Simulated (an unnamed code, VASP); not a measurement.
## Two plane-wave programs on Mg

```xyz
1
Lattice="3.0503 0.0000 -0.0915 -1.5251 2.6416 0.0458 -0.0913 0.0000 3.0448" Properties=species:S:1:pos:R:3 pbc="T T T"
Mg    0.0000    0.0000    0.0000
```

Change from the starting cell: strain -0.0600 x Voigt [0, 0, 0, 0, 1, 0], atoms carried along.

Alike in both runs: task single point; functional PBE; k mesh 18 × 18 × 16; occupations gaussian, width 0.15 eV; no spin polarisation.

|  | VASP | unnamed code |
| --- | --- | --- |
| version | VASP 6.6.1 | unnamed code |
| potentials or method | VASP PAW PBE potentials, release 64 (Mg) | scalar-relativistic, plane waves, PAW |
| plane-wave cutoff (eV) | 520 | 420 |
| valence electrons in the cell | 2 | 10 |

```tsv
	VASP	unnamed code	unnamed code less VASP
gap on the k mesh at the Fermi level (eV)	none	none	-
pressure (GPa)	1.2	1.3	+0.08
traceless stress, the component that is largest in VASP (GPa)	-0.85	-0.85	0.000
```

A gap of «none» marks a metal or a gap that the smearing closes. VASP's potentials hold 2 valence electrons a cell and the unnamed code's 10, so a difference there can come from the potentials and not from the codes.
